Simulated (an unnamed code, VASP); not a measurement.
Two plane-wave programs on Al6N

```
CELL_PARAMETERS angstrom
5.71430 0.00000 0.00000
0.00000 5.71430 0.00000
0.00000 0.00000 22.17502
ATOMIC_POSITIONS crystal
Al 0.25000 0.25000 0.18038
Al 0.25000 0.75000 0.18038
Al 0.75000 0.25000 0.18038
Al 0.75000 0.75000 0.18038
Al 0.00000 0.00000 0.27441
Al 0.00000 0.50000 0.27441
Al 0.50000 0.00000 0.27441
Al 0.50000 0.50000 0.27441
Al 0.25000 0.25000 0.36866
Al 0.25000 0.75000 0.36866
Al 0.75000 0.25000 0.36866
Al 0.75000 0.75000 0.36866
N 0.38896 0.50000 0.44803
N 0.61104 0.50000 0.44803
```

Alike in both runs: task single point; functional PBE; k mesh 5 × 5 × 1; occupations gaussian, width 0.1 eV; no spin polarisation.

```csv
,VASP,unnamed code
version,VASP 6.6.1,unnamed code
potentials or method,"VASP PAW PBE potentials, release 64 (Al, N)","scalar-relativistic, plane waves, PAW"
plane-wave cutoff (eV),520,420
valence electrons in the cell,46,46
```

The unnamed code gave:

* gap on the k mesh at the Fermi level (eV): none
* rms of the force components (eV/Å): 0.918

Problem. What did VASP give for the same quantities?

Solution. gap on the k mesh at the Fermi level (eV): none; rms of the force components (eV/Å): 0.877.

Atom by atom the forces differ by 0.042 eV/Å (rms over components). A gap of «none» marks a metal or a gap that the smearing closes.

Run times:

|  | VASP | unnamed code |
| --- | --- | --- |
| wall time | not given | 4.8 s |
| run on | 1 core | 4 threads |
| processor | Intel Xeon Platinum 8259CL (Skylake/Cascade Lake) | Intel Xeon Platinum 8175M (Skylake/Cascade Lake) |
| launch command | `mpirun -np 1 vasp_std > vasp.out` | `dft run input.yaml --threads 4 --pin off --max-ram 12288MiB --backend cpu --events-out ev --progress --plain --runs-dir out` |

Each time is that of a single run on a shared host, so it is rough. A time includes anything else that the run computed. The unnamed code was a development build. These times show the scale of the cost.
